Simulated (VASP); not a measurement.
# Mn (Fm-3m) in VASP: further runs

Mn is run at these levels: PBEsol; tasks: single point, relaxation of cell and atoms.

All numbers are computed with VASP 6.6.1; they aren't measurements. Logs are shortened: lines on timing, memory, paths and dates and some standing lists are left out, and cuts for length are marked.

## 1. The cell of the first run

It takes space group Fm-3m (No. 225, cubic). Conventional cell: a = 3.460 Å, b = 3.460 Å, c = 3.460 Å, α = 90.00°, β = 90.00°, γ = 90.00°. Mn (site symmetry m-3m) has 12 Mn at 2.45 Å within 3.2 Å.

This isn't the form of Mn at room conditions, which is a 58-atom cubic cell.

## 2. Single point, PBEsol, collinear spin

INCAR

```
SYSTEM = Mn
ALGO     = Fast           ! electronic algorithm
EDIFF    = 1E-6           ! SCF threshold, eV
ENCUT    = 520            ! plane-wave cutoff, eV
GGA      = PS             ! functional
ISIF     = 2              ! what is computed and relaxed
ISMEAR   = 0              ! smearing method
ISPIN    = 2              ! spin polarisation
LASPH    = .TRUE.         ! aspherical terms in the spheres
LCHARG   = .FALSE.        ! write CHGCAR
LMAXMIX  = 4              ! l up to which the mixer works
LORBIT   = 11             ! projections on sites
LREAL    = .FALSE.        ! projectors in reciprocal space
LWAVE    = .FALSE.        ! write WAVECAR
MAGMOM   = 0.1            ! initial moments
NBANDS   = 16             ! bands
NELM     = 150            ! most SCF steps
PREC     = Accurate       ! precision mode
SIGMA    = 0.1            ! smearing width, eV
```

KPOINTS

```
k-points
0
G
  20 20 20
  0 0 0
```

POSCAR

```
Mn
1.0
    0.0000000000      1.7300537739      1.7300537739
    1.7300537739      0.0000000000      1.7300537739
    1.7300537739      1.7300537739      0.0000000000
Mn
1
Direct
    0.0000000000      0.0000000000      0.0000000000
```

Potentials or basis: VASP PAW PBE potentials, release 64 (Mn_pv).

The run is started by

```sh
> cat potpaw_PBE.64/Mn_pv/POTCAR > POTCAR
> mpirun -np 1 vasp_std > vasp.out
```

OUTCAR:

```text
SYSTEM = Mn
   EDIFF = 1E-6
   ENCUT = 520
   GGA = PS
   ISIF = 2
   ISMEAR = 0
   ISPIN = 2
   LASPH = .TRUE.
   LORBIT = 11
   LREAL = .FALSE.
   NELM = 150
   PREC = Accurate

 ion  position               nearest neighbor table
   1  0.000  0.000  0.000-

  LATTYP: Found a face centered cubic cell.
 ALAT       =     3.4601075478

  Lattice vectors:

 A1 = (   0.0000000000,   1.7300537739,   1.7300537739)
 A2 = (   1.7300537739,   0.0000000000,   1.7300537739)
 A3 = (   1.7300537739,   1.7300537739,   0.0000000000)

Analysis of symmetry for initial positions (statically):
=====================================================================
 Subroutine PRICEL returns:
 Original cell was already a primitive cell.

 Routine SETGRP: Setting up the symmetry group for a
 face centered cubic supercell.

 Subroutine GETGRP returns: Found 48 space group operations
 (whereof 48 operations were pure point group operations)
 out of a pool of 48 trial point group operations.

The static configuration has the point symmetry O_h .

Analysis of symmetry for dynamics (positions and initial velocities):
=====================================================================
 Subroutine PRICEL returns:
 Original cell was already a primitive cell.

 Routine SETGRP: Setting up the symmetry group for a
 face centered cubic supercell.

 Subroutine GETGRP returns: Found 48 space group operations
 (whereof 48 operations were pure point group operations)
 out of a pool of 48 trial point group operations.

The dynamic configuration has the point symmetry O_h .

Analysis of structural, dynamic, and magnetic symmetry:
=====================================================================
 Subroutine PRICEL returns:
 Original cell was already a primitive cell.

 Routine SETGRP: Setting up the symmetry group for a
 face centered cubic supercell.

 Subroutine GETGRP returns: Found 48 space group operations
 (whereof 48 operations were pure point group operations)
 out of a pool of 48 trial point group operations.

The overall configuration has the point symmetry O_h .

 Subroutine INISYM returns: Found 48 space group operations
 (whereof 48 operations are pure point group operations),
 and found     1 'primitive' translations

----------------------------------------------------------------------------------------

                                     Primitive cell

  volume of cell :      10.3564

  direct lattice vectors                    reciprocal lattice vectors
     0.000000000  1.730053774  1.730053774    -0.289008358  0.289008358  0.289008358
     1.730053774  0.000000000  1.730053774     0.289008358 -0.289008358  0.289008358
     1.730053774  1.730053774  0.000000000     0.289008358  0.289008358 -0.289008358

  length of vectors
     2.446665511  2.446665511  2.446665511     0.500577159  0.500577159  0.500577159

  position of ions in fractional coordinates (direct lattice)
     0.000000000  0.000000000  0.000000000

  ion indices of the primitive-cell ions
   primitive index   ion index
                 1           1

----------------------------------------------------------------------------------------

 KPOINTS: k-points

Automatic generation of k-mesh.
 Grid dimensions read from file:
 generate k-points for:   20   20   20

 Generating k-lattice:

  Cartesian coordinates                     Fractional coordinates (reciprocal lattice)
    -0.014450418  0.014450418  0.014450418     0.050000000  0.000000000  0.000000000
     0.014450418 -0.014450418  0.014450418     0.000000000  0.050000000  0.000000000
     0.014450418  0.014450418 -0.014450418     0.000000000  0.000000000  0.050000000

  Length of vectors
     0.025028858  0.025028858  0.025028858

  Shift w.r.t. Gamma in fractional coordinates (k-lattice)
     0.000000000  0.000000000  0.000000000

 Subroutine IBZKPT returns following result:
 ===========================================

 Found    256 irreducible k-points:

 Following reciprocal coordinates:
            Coordinates               Weight
  0.000000  0.000000  0.000000      1.000000
  0.050000  0.000000  0.000000      8.000000
  0.100000  0.000000  0.000000      8.000000
  0.150000  0.000000  0.000000      8.000000
  0.200000  0.000000  0.000000      8.000000
  0.250000  0.000000  0.000000      8.000000
[... 16 lines left out ...]
 -0.400000  0.050000  0.000000     24.000000
 -0.350000  0.050000  0.000000     24.000000
 [... further k-points ...]
   k-points           NKPTS =    256   k-points in BZ     NKDIM =    256   number of bands    NBANDS=     16
   number of dos      NEDOS =    301   number of ions     NIONS =      1
   total plane-waves  NPLWV =   5832
   dimension x,y,z NGX =    18 NGY =   18 NGZ =   18
   dimension x,y,z NGXF=    36 NGYF=   36 NGZF=   36
   ions per type =               1
   NGX,Y,Z   is equivalent  to a cutoff of  12.23, 12.23, 12.23 a.u.
   NGXF,Y,Z  is equivalent  to a cutoff of  24.46, 24.46, 24.46 a.u.
 SYSTEM =  Mn
   PREC   = accura    normal or accurate (medium, high low for compatibility)
   ISTART =      0    job   : 0-new  1-cont  2-samecut
   ICHARG =      2    charge: 1-file 2-atom 10-const
   ISPIN  =      2    spin polarized calculation?
   LNONCOLLINEAR =      F non collinear calculations
   LSORBIT =      F    spin-orbit coupling
   LASPH  =      T    aspherical Exc in radial PAW
   ENCUT  =  520.0 eV  38.22 Ry    6.18 a.u.   4.55  4.55  4.55*2*pi/ulx,y,z
   NELM   =    150;   NELMIN=  2; NELMDL= -5     # of ELM steps
   EDIFF  = 0.1E-05   stopping-criterion for ELM
   LREAL  =      F    real-space projection
   EDIFFG = 0.1E-04   stopping-criterion for IOM
   NSW    =      0    number of steps for IOM
   IBRION =     -1    ionic relax: 0-MD 1-quasi-New 2-CG
   NFREE  =      0    steps in history (QN), initial steepest desc. (CG)
   ISIF   =      2    stress and relaxation
   ISYM   =      2    0-nonsym 1-usesym 2-fastsym
   POTIM  = 0.5000    time-step for ionic-motion
   TEBEG  =    0.0;   TEEND  =   0.0 temperature during run
   PSTRESS=    0.0 pullay stress
   NELECT =      13.0000    total number of electrons
   NUPDOWN=      -1.0000    fix difference up-down
   EMIN   =  10.00;   EMAX   =-10.00  energy-range for DOS
   EFERMI =   0.00;   METHOD = LEGACY
   ISMEAR =     0;   SIGMA  =   0.10  broadening in eV -4-tet -1-fermi 0-gaus
   EFERMI_NEDOS =   21; number of points for ismear=-14 and -15
   IALGO  =     68    algorithm
   IMIX   =      4    mixing-type and parameters
     AMIX     =   0.40;   BMIX     =  1.00
     AMIX_MAG =   1.60;   BMIX_MAG =  1.00
  volume/ion in A,a.u.               =      10.36        69.89
  Fermi-wavevector in a.u.,A,eV,Ry     =   1.765982  3.337223 42.432401  3.118694
  Thomas-Fermi vector in A             =   2.833656
   LORBIT       =     11    0 simple, 1 ext, 2 COOP (PROOUT), +10 PAW based schemes
   GGA     = PS    functional components
   LHFCALC =     F    Hartree Fock is set to
   AEXX    =    0.0000 exact exchange contribution
   IVDW    =     0    specifies the selected vdW correction
   LEPSILON=     F    determine dielectric tensor
   LRPA    =     F    only Hartree local field effects (RPA)
 spin polarized calculation
 RMM-DIIS sequential band-by-band and
 Gauss-broadening in eV      SIGMA  =   0.10
  energy-cutoff  :      520.00
  volume of cell :       10.36
 maximum number of plane-waves:       295
   NGX =  9   NGY =  9   NGZ =  9

 number of electron      13.0000016 magnetization       0.0011945

 Free energy of the ion-electron system (eV)
  ---------------------------------------------------
  ext. energy  EPLUGINS =         0.00000000
  ---------------------------------------------------
  free energy    TOTEN  =        -9.67834964 eV

  energy without entropy =       -9.67107428  energy(sigma->0) =       -9.67471196

 E-fermi :  10.8693     XC(G=0): -14.4174

 val. band max:       10.8656431002   @ k =   0.2000   0.1500   0.0500
 cond. band min:      10.8753792597   @ k =   0.4000   0.3500   0.0500
 fundamental gap:      0.0097361596
 Fermi energy:        10.8693201330

 spin component 1

 k-point     1 :       0.0000    0.0000    0.0000
  band No.  band energies     occupation
      1     -36.6055      1.00000
      2     -36.6055      1.00000
      3     -36.6055      1.00000
      4       2.3711      1.00000
      5       9.6580      1.00000
      6       9.6580      1.00000
[... 8 lines left out ...]
     15      44.3316      0.00000
     16      44.3316      0.00000

 k-point     2 :       0.0500    0.0000    0.0000
  band No.  band energies     occupation
      1     -36.6275      1.00000
      2     -36.6083      1.00000
      3     -36.6083      1.00000
      4       2.4810      1.00000
      5       9.6095      1.00000
      6       9.6936      1.00000
[... 8 lines left out ...]
     15      44.3511      0.00000
     16      44.3512      0.00000
[... 387 lines left out ...]
      5       9.5212      1.00000
      6       9.6366      1.00000
[... 8 lines left out ...]
     15      41.7054      0.00000
     16      42.4545      0.00000

 k-point    24 :      -0.3500    0.0500    0.0000
  band No.  band energies     occupation
      1     -37.3275      1.00000
      2     -36.7225      1.00000
      3     -36.6941      1.00000
      4       5.9981      1.00000
      5       9.6215      1.00000
      6       9.7337      1.00000
[... 8 lines left out ...]
     15      41.8542      0.00000
     16      43.1452      0.00000

 [... further k-points ...]

 spin component 2

 k-point     1 :       0.0000    0.0000    0.0000
  band No.  band energies     occupation
      1     -36.6042      1.00000
      2     -36.6042      1.00000
      3     -36.6042      1.00000
      4       2.3715      1.00000
      5       9.6587      1.00000
      6       9.6587      1.00000
[... 8 lines left out ...]
     15      44.3321      0.00000
     16      44.3321      0.00000

 k-point     2 :       0.0500    0.0000    0.0000
  band No.  band energies     occupation
      1     -36.6261      1.00000
      2     -36.6069      1.00000
      3     -36.6069      1.00000
      4       2.4814      1.00000
      5       9.6102      1.00000
      6       9.6943      1.00000
[... 8 lines left out ...]
     15      44.3516      0.00000
     16      44.3519      0.00000
[... 387 lines left out ...]
      5       9.5225      1.00000
      6       9.6379      1.00000
[... 8 lines left out ...]
     15      41.7081      0.00000
     16      42.4698      0.00000

 k-point    24 :      -0.3500    0.0500    0.0000
  band No.  band energies     occupation
      1     -37.3261      1.00000
      2     -36.7211      1.00000
      3     -36.6927      1.00000
      4       5.9986      1.00000
      5       9.6227      1.00000
      6       9.7350      1.00000
[... 8 lines left out ...]
     15      41.8617      0.00000
     16      43.2410      0.00000

 [... further k-points ...]

------------------------ aborting loop because EDIFF is reached ----------------------------------------

  FORCE on cell =-STRESS in cart. coord.  units (eV):
  Direction    XX          YY          ZZ          XY          YZ          ZX
  --------------------------------------------------------------------------------------
  -------------------------------------------------------------------------------------
  Total       -0.0027323     -0.0027323     -0.0027323     -0.0000000     -0.0000000     -0.0000000
  in kB       -0.4226938     -0.4226938     -0.4226938     -0.0000000     -0.0000000     -0.0000000
  external PRESSURE =      -0.4226938 kB  Pullay stress =       0.0000000 kB

 VOLUME and BASIS-vectors are now :
 -----------------------------------------------------------------------------
  energy-cutoff  :      520.00
  volume of cell :       10.36
      direct lattice vectors                 reciprocal lattice vectors
     0.000000000  1.730053774  1.730053774    -0.289008358  0.289008358  0.289008358
     1.730053774  0.000000000  1.730053774     0.289008358 -0.289008358  0.289008358
     1.730053774  1.730053774  0.000000000     0.289008358  0.289008358 -0.289008358

 POSITION                                       TOTAL-FORCE (eV/Angst)
 -----------------------------------------------------------------------------------
      0.00000      0.00000      0.00000        -0.000000      0.000000      0.000000
 -----------------------------------------------------------------------------------
    total drift:                                0.000000     -0.000000     -0.000000

  FREE ENERGIE OF THE ION-ELECTRON SYSTEM (eV)
  ---------------------------------------------------
  free  energy   TOTEN  =        -9.6783496393 eV

  energy  without entropy=       -9.6710742835  energy(sigma->0) =       -9.67471196

 total charge

# of ion       s       p       d       tot
------------------------------------------
    1        0.445   6.435   5.186  12.066

 magnetization (x)

# of ion       s       p       d       tot
------------------------------------------
    1       -0.000   0.000   0.001   0.001
```

Wall time 34 s (1 thread of Intel Xeon 6975P-C (Granite Rapids), shared host); peak memory 0.17 GiB.

Results:

* Free energy: -9.6783 eV
* Pressure: 0.0 GPa
* Net moment: 0.00 μB per cell
* Valence electrons inside the program's atomic spheres: Mn 12.07

Levels at points of the mesh, in eV from the Fermi level:
Spin up:
```
           k point  band 5  band 6  band 7  band 8  band 9  band 10
(0.00, 0.00, 0.00)   -1.21   -1.21   -1.21    0.56    0.56    21.64
(0.50, 0.00, 0.00)   -1.35   -1.35    0.53    1.81    1.81     9.45
(0.50, 0.50, 0.00)   -4.14    1.76    2.15    2.15    3.66    12.73
```
Spin down:
| k point | band 4 | band 5 | band 6 | band 7 | band 8 | band 9 | band 10 | band 11 |
| --- | --- | --- | --- | --- | --- | --- | --- | --- |
| (0.00, 0.00, 0.00) | -8.50 | -1.21 | -1.21 | -1.21 | 0.56 | 0.56 | 21.65 | 27.67 |
| (0.50, 0.00, 0.00) | -4.74 | -1.35 | -1.35 | 0.53 | 1.81 | 1.81 | 9.45 | 20.46 |
| (0.50, 0.50, 0.00) | -4.99 | -4.13 | 1.76 | 2.15 | 2.15 | 3.66 | 12.73 | 16.27 |

Caveat: the PAW data sets were made with another functional, which shifts forces and pressure a little.

## 3. Relaxation of cell and atoms, PBEsol, collinear spin

INCAR

```
SYSTEM = Mn
ALGO = Fast
EDIFF = 1E-6
EDIFFG = -0.01
ENCUT = 600
GGA = PS
IBRION = 2
ISIF = 3
ISMEAR = 0
ISPIN = 2
LASPH = .TRUE.
LCHARG = .FALSE.
LMAXMIX = 4
LORBIT = 11
LREAL = .FALSE.
LWAVE = .FALSE.
MAGMOM = 0.1
NELM = 150
NSW = 80
PREC = Accurate
SIGMA = 0.1
```

KPOINTS is that of step 2.

POSCAR

```
Mn
1.0
    0.0000000000      1.7308212548      1.7308212548
    1.7308212548      0.0000000000      1.7308212548
    1.7308212548      1.7308212548      0.0000000000
Mn
1
Direct
    0.0000000000      0.0000000000      0.0000000000
```

Potentials or basis: VASP PAW PBE potentials, release 64 (Mn_pv).

The run is started by

```sh
> cat potpaw_PBE.64/Mn_pv/POTCAR > POTCAR
> mpirun -np 1 vasp_std > vasp.out
```

Run time: 46 s. Hardware: 1 thread of Intel Xeon 6975P-C (Granite Rapids), shared host; peak memory 0.18 GiB.

The run converged. Its results:

* Free energy: -9.6783 eV
* Relaxed volume: 10.35 Å³/atom
* Relaxed cell: a = 2.446 Å, b = 2.446 Å, c = 2.446 Å, α = 60.00°, β = 60.00°, γ = 60.00°
* Space group after relaxing (to 0.1 Å): Fm-3m (No. 225)
* Energy gained by relaxing: 0.0 meV/atom
* Ionic steps: 3
* Pressure after relaxing: 0.1 GPa
* Net moment: 0.00 μB per cell
* Valence electrons inside the program's atomic spheres: Mn 12.07

Final structure:
```
Mn
1.0
     0.00000    1.72970    1.72970
     1.72970    0.00000    1.72970
     1.72970    1.72970    0.00000
Mn
1
Direct
  0.00000 0.00000 0.00000
```

Levels at points of the mesh, in eV from the Fermi level:
Spin up:
| k point | band 4 | band 5 | band 6 | band 7 | band 8 | band 9 | band 10 |
| --- | --- | --- | --- | --- | --- | --- | --- |
| (0.00, 0.00, 0.00) | -8.50 | -1.21 | -1.21 | -1.21 | 0.56 | 0.56 | 21.65 |
| (0.50, 0.00, 0.00) | -4.75 | -1.35 | -1.35 | 0.53 | 1.81 | 1.81 | 9.46 |
| (0.50, 0.50, 0.00) | -5.00 | -4.14 | 1.76 | 2.15 | 2.15 | 3.66 | 12.74 |
Spin down:
```
           k point  band 4  band 5  band 6  band 7  band 8  band 9  band 10
(0.00, 0.00, 0.00)   -8.50   -1.21   -1.21   -1.21    0.56    0.56    21.65
(0.50, 0.00, 0.00)   -4.75   -1.35   -1.35    0.53    1.81    1.81     9.46
(0.50, 0.50, 0.00)   -5.00   -4.14    1.76    2.15    2.15    3.66    12.74
```

Caveat: the PAW data sets were made with another functional, which shifts forces and pressure a little.
